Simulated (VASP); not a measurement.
**Eu2Sb2Au (a cell with a defect): density of states with PBE+U**

The system is Eu2Sb2Au (a cell with a defect).

```xyz
5
Lattice="2.4152 4.1505 -0.0051 -2.3836 4.1323 -0.0008 -0.0079 -0.0063 8.5866" Properties=species:S:1:pos:R:3 pbc="T T T"
Sb    0.0975    2.6769    2.0938
Sb    0.1008    5.4765    6.8481
Au    0.0710    2.6183    6.5849
Eu    2.1974    4.1211    8.2951
Eu   -2.1782    4.2104    4.2908
```

```yaml
Program: VASP 6.6.1
Task: density of states
Functional: PBE
Potentials_or_basis: VASP PAW PBE potentials, release 64 (Sb, Au, Eu)
Cutoff: 520 eV
k_mesh: 4 × 4 × 2
Occupations: fermi-dirac, width 0.1 eV
Spin: collinear spin, antiferromagnetic start
Starting_moments: "[0.0, 0.0, 0.0, 7.0, -7.0] μB"
Hubbard_terms: Eu f U = 2.44 eV
Dipole_correction: no
k_mesh_for_the_DOS: 6 × 6 × 3
Occupations_for_the_DOS: tetrahedron
Further_INCAR_settings: ALGO = Normal; EDIFF = 1e-07; NBANDS = 40
```

The net moment is -0.10 μB per cell. The site moments are Sb -0.01, -0.00; Au -0.00; Eu +6.66, -6.70 μB and the valence electrons inside the program's atomic spheres are Sb 2.37, 2.50; Au 9.71; Eu 14.87, 14.77.

Levels at points of the mesh, in eV from the Fermi level:
Spin up:
```
           k point  band 24  band 25  band 26  band 27  band 28  band 29  band 30  band 31
(0.00, 0.00, 0.00)    -0.26    -0.20     0.06     0.33     0.58     0.85     1.91     2.06
(0.50, 0.00, 0.00)    -0.43    -0.38    -0.37    -0.30     0.11     1.08     1.65     2.94
(0.00, 0.50, 0.00)    -0.43    -0.42    -0.40    -0.32     0.06     0.79     1.55     2.80
(0.50, 0.50, 0.00)    -0.42    -0.39    -0.38    -0.32     0.11     0.85     1.53     2.75
```
Spin down:
| k point | band 24 | band 25 | band 26 | band 27 | band 28 | band 29 | band 30 | band 31 | band 32 | band 33 |
| --- | --- | --- | --- | --- | --- | --- | --- | --- | --- | --- |
| (0.00, 0.00, 0.00) | -0.44 | -0.37 | -0.22 | 0.36 | 0.55 | 0.75 | 1.78 | 2.17 | 2.30 | 2.63 |
| (0.50, 0.00, 0.00) | -0.47 | -0.46 | -0.45 | -0.42 | 0.08 | 1.00 | 1.65 | 2.92 | 3.54 | 3.82 |
| (0.00, 0.50, 0.00) | -0.47 | -0.46 | -0.44 | -0.40 | 0.02 | 0.76 | 1.52 | 2.67 | 3.50 | 3.71 |
| (0.50, 0.50, 0.00) | -0.47 | -0.46 | -0.44 | -0.41 | 0.07 | 0.79 | 1.49 | 2.67 | 3.47 | 3.85 |

Eigenvalues of the final occupation matrices:
```csv
site,spin,trace,eigenvalues
site 4 f,1,6.69,0.93 0.94 0.95 0.96 0.97 0.97 0.97
site 4 f,2,0.01,0.00 0.00 0.00 0.00 0.00 0.00 0.00
site 5 f,1,0.00,0.00 0.00 0.00 0.00 0.00 0.00 0.00
site 5 f,2,6.76,0.95 0.95 0.97 0.97 0.97 0.97 0.97
```

Wall time 24 min on 1 thread of Intel(R) Xeon(R) 6975P-C (Granite Rapids) (shared host), peak memory 0.76 GiB.

Caveat: the k points lie up to 0.38 Å⁻¹ apart; spin-orbit coupling is left out, which moves the levels of the heavy elements. The state reached can hang on the start; a lower one may exist.
